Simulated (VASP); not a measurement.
Wanted: the native input for a VASP 6.6.1 run.

* Task: single point
* Functional: PBE
* Potentials or basis: VASP PAW PBE potentials, release 64 (N)
* Cutoff: 520 eV
* k mesh: 19 × 19 × 10
* Occupations: fermi-dirac, width 0.05 eV
* Spin: no spin polarisation
* Dipole correction: no
* Further INCAR settings: ALGO = Normal; EDIFF = 1e-06; NBANDS = 12

The structure of N lies in POSCAR:

```
N
1.0
    1.9158952095      0.0000000000      0.0000000000
   -0.9579476047      1.6592139224      0.0000000000
    0.0000000000      0.0000000000      7.6475803133
N
2
Direct
    0.3333333333      0.6666666667      0.2500000000
    0.6666666667      0.3333333333      0.7500000000
```

One way to write it, as run:

INCAR

```
PREC = Accurate ; ENCUT = 520
EDIFF = 1E-6 ; ISMEAR = -1
SIGMA = 0.05 ; LREAL = F
LASPH = T ; NELM = 100
ALGO = Normal ; ISIF = 2
LWAVE = F ; LCHARG = T
GGA = PE ; LELF = T
LVHAR = T ; NBANDS = 12
```

KPOINTS

```
Automatic mesh
0
Gamma
  19 19 10
```

Potentials or basis: VASP PAW PBE potentials, release 64 (N).

Run with:

```bash
$ cat potpaw_PBE.64/N/POTCAR > POTCAR
$ mpirun -np 1 vasp_std > vasp.out
```

It gave:

```json
{
 "Pressure": "0.0 GPa",
 "Band gap on the k mesh": "zero (bands 5 and 6 overlap by 11.23 eV)"
}
```

Caveat: this functional lacks dispersion, which binds layers or chains, so the pressure and a relaxed spacing across them are unreliable.

It took 20 s on 1 thread of Intel(R) Xeon(R) 6975P-C (Granite Rapids), with other jobs on the host, peak memory 0.16 GiB.
